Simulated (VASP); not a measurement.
Runs of VASP 6.6.1 on AlBAs2. Symmetry: P-4m2, No. 115, tetragonal system. Conventional cell: a = 3.661 Å, b = 3.661 Å, c = 5.413 Å, α = 90.00°, β = 90.00°, γ = 90.00°. B (site symmetry -4m2) has 4 As at 2.16 Å within 2.9 Å. Within 2.9 Å of As (site symmetry 2mm) lie 2 B at 2.16 Å and 2 Al at 2.40 Å. Within 3.2 Å of Al (site symmetry -4m2) lie 4 As at 2.40 Å. 

```csv
level,potentials or basis,k mesh,cutoff (eV),smearing,grid for exact exchange (PRECFOCK),share of exact exchange,screening parameter,gap on the mesh (eV),pressure (GPa),largest force (eV/Å)
HSE06,"VASP PAW PBE potentials, release 64 (B, As, Al)",4 × 4 × 2,420,gaussian 0.01 eV,Normal,0.25,0.2079 1/Å,1.44,(b),0.13
LDA,"VASP PAW LDA potentials, release 64 (B, As, Al)",6 × 6 × 4,500,gaussian 0.01 eV,-,-,-,(a),-2.6,0.16
PBE,"VASP PAW PBE potentials, release 64 (B, As, Al)",6 × 6 × 4,500,gaussian 0.01 eV,-,-,-,0.69,2.1,0.14
PBE,"VASP PAW PBE potentials, release 64 (B, As, Al)",6 × 6 × 4,500,gaussian 0.2 eV,-,-,-,0.69,2.1,0.14
PBE,"VASP PAW PBE potentials, release 64 (B, As, Al)","6 × 6 × 4, shifted",500,gaussian 0.01 eV,-,-,-,0.91,2.2,0.14
```

Alike in all rows: task single point; no spin polarisation; cell as given.

Question: Fill in the values left out.

Answer: (a) 0.63; (b) -0.5.

Caveats: some runs use coarse meshes; semilocal functionals underestimate gaps, and a narrow one can read as zero (at least some runs); the PAW data sets were made with another functional, which shifts forces and pressure a little (at least some runs); a shifted mesh leaves out Γ, where band edges can lie (at least some runs).

A k mesh can miss the band edges, and the runs leave out spin-orbit coupling on As.

Wall-clock times with 4 atoms in the input: LDA single point, 8.3 s; PBE single point (3 runs), 8 to 24 s each; HSE06 single point, 2.7 min. They ran on one MPI rank of Intel Xeon 8481C. Launch command: `mpirun -np 1 vasp_std > vasp.out`. This isn't a like-for-like benchmark. The hosts were shared, so the times are rough.
